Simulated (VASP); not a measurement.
A run of VASP 6.6.1 is set up as follows.

Contents of INCAR:

```
PREC     = Accurate       # precision mode
ENCUT    = 520            # plane-wave cutoff, eV
EDIFF    = 1E-6           # SCF threshold, eV
ISMEAR   = 0              # smearing method
SIGMA    = 0.05           # smearing width, eV
LREAL    = F              # projectors in reciprocal space
LASPH    = T              # aspherical terms in the spheres
NELM     = 100            # most SCF steps
ALGO     = Normal         # electronic algorithm
ISIF     = 2              # what is computed and relaxed
LWAVE    = F              # write WAVECAR
LCHARG   = F              # write CHGCAR
GGA      = PE             # functional
NBANDS   = 46             # bands
```

Contents of KPOINTS:

```
regular mesh
0
Gamma
  8 8 3
```

The input POSCAR:

```
GaN
1.0
   -2.2742384928     -2.2742384928      0.0000000000
    2.2742384928     -2.2742384928      0.0000000000
    0.0000000000      0.0000000000     13.5969539710
Ga N
4 4
Direct
    0.5000000000      0.5000000000      0.1254456603
    0.0000000000      0.0000000000      0.2927065408
    0.5000000000      0.5000000000      0.4599674213
    0.0000000000      0.0000000000      0.6272283017
    0.5000000000      0.0000000000      0.2090761006
    0.0000000000      0.5000000000      0.3763369810
    0.5000000000      0.0000000000      0.5435978615
    0.0000000000      0.5000000000      0.0418152201
```

Potentials or basis: VASP PAW PBE potentials, release 64 (Ga_d, N).

The run is started by

```bash
$ cat potpaw_PBE.64/Ga_d/POTCAR potpaw_PBE.64/N/POTCAR > POTCAR
$ mpirun -np 1 vasp_std > vasp.out
```

**Question.** Estimate the largest force.

**Answer.** 1.680 eV/Å.

**Question.** Predict the pressure.

**Answer.** -0.5 GPa.

Stress tensor (GPa, compression positive):
```
-0.72  0.62  0.00
 0.62 -0.72  0.00
 0.00  0.00 -0.14
```

Caveat: forces of over 1 eV/Å act on the atoms, so gaps and moduli don't describe the material at rest.

Timing: the PBE single point behind this (8 atoms in its input) took 3.8 min of wall time on one MPI rank of Intel Xeon 6975P-C (Granite Rapids). The host was shared with other jobs.
